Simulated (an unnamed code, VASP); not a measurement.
Ge: VASP beside the unnamed code

```
Ge
1.0
     5.92471    0.00000    0.00000
     0.00000    5.92471    0.00000
     0.00000    0.00000    6.97116
Ge
12
Direct
  0.08868 0.08868 0.00000
  0.41132 0.58868 0.75000
  0.91132 0.91132 0.50000
  0.58868 0.41132 0.25000
  0.17165 0.36943 0.25679
  0.13057 0.67165 0.00679
  0.82835 0.63057 0.75679
  0.86943 0.32835 0.50679
  0.67165 0.13057 0.99321
  0.63057 0.82835 0.24321
  0.32835 0.86943 0.49321
  0.36943 0.17165 0.74321
```

Alike in both runs: functional PBEsol; k mesh 6 × 6 × 4; occupations gaussian, width 0.02 eV; no spin polarisation.

The unnamed code relaxed the structure, and its values are those at the end. VASP's run is a single point on that final structure, the one shown.

|  | VASP | unnamed code |
| --- | --- | --- |
| version | VASP 6.6.1 | unnamed code |
| potentials or method | VASP PAW PBE potentials, release 64 (Ge_d) | scalar-relativistic, plane waves, PAW |
| plane-wave cutoff (eV) | 520 | 420 |
| valence electrons in the cell | 168 | 168 |

VASP gave:

| Item | Value |
| --- | --- |
| gap on the k mesh at the Fermi level (eV) | 0.46 |
| least direct gap on the mesh (eV) | 0.46 |
| pressure (GPa) | 0.0 |

Which values does the unnamed code return?

gap on the k mesh at the Fermi level (eV): 0.45; least direct gap on the mesh (eV): 0.45; pressure (GPa): 0.0.

VASP's potentials were made for PBE, not for PBEsol.

Run times:

|  | VASP | unnamed code |
| --- | --- | --- |
| wall time | not given | 53 s |
| run on | 1 core | 8 threads |
| processor | Intel Xeon 6975P-C (Granite Rapids) | Arm Neoverse V1 |
| launch command | `mpirun -np 1 vasp_std > vasp.out` | `dft run input.yaml --threads 8 --pin off --max-ram 22528MiB --backend cpu --events-out ev --progress --plain --runs-dir out` |

Each time is that of a single run on a shared host, so it is rough. The unnamed code's time covers its whole relaxation, of 4 steps. The unnamed code was a development build.
